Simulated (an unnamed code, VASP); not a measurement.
CaMg: VASP beside the unnamed code

```
Ca Mg
1.0
     4.05394    0.00000    0.00000
     0.00000    4.05394    0.00000
     0.00000    0.00000    4.05394
Ca Mg
1 1
Direct
  0.00000 0.00000 0.00000
  0.50000 0.50000 0.50000
```

Alike in both runs: task single point; functional LDA; k mesh 14 × 14 × 14; occupations gaussian, width 0.15 eV; no spin polarisation.

|  | VASP | unnamed code |
| --- | --- | --- |
| version | VASP 6.6.1 | unnamed code |
| potentials or method | VASP PAW LDA potentials, release 64 (Ca_sv, Mg) | scalar-relativistic, plane waves, PAW |
| plane-wave cutoff (eV) | 520 | 520 |
| valence electrons in the cell | 12 | 20 |

|  | VASP | unnamed code | unnamed code less VASP |
| --- | --- | --- | --- |
| gap on the k mesh at the Fermi level (eV) | none | none | - |
| pressure (GPa) | -3.4 | -3.2 | +0.18 |

LDA's correlation is that of Perdew and Zunger in VASP and of Perdew and Wang (1992) in the unnamed code. A gap of «none» marks a metal or a gap that the smearing closes. VASP's potentials hold 12 valence electrons a cell and the unnamed code's 20, so a difference there can come from the potentials and not from the codes.

Time and hardware:

|  | VASP | unnamed code |
| --- | --- | --- |
| wall time | not given | 4.6 s |
| run on | 1 core | 1 thread |
| processor | Intel Xeon 6975P-C (Granite Rapids) | Intel Xeon Platinum 8488C (Sapphire Rapids) |
| launch command | `mpirun -np 1 vasp_std > vasp.out` | `dft run input.yaml --threads 1 --pin off --max-ram 2048MiB --backend cpu --events-out ev --progress --plain --runs-dir out` |

Each run was timed once on a host shared with other jobs, which can slow it. A time includes anything else that the run computed. The unnamed code was a development build. These times show the scale of the cost.
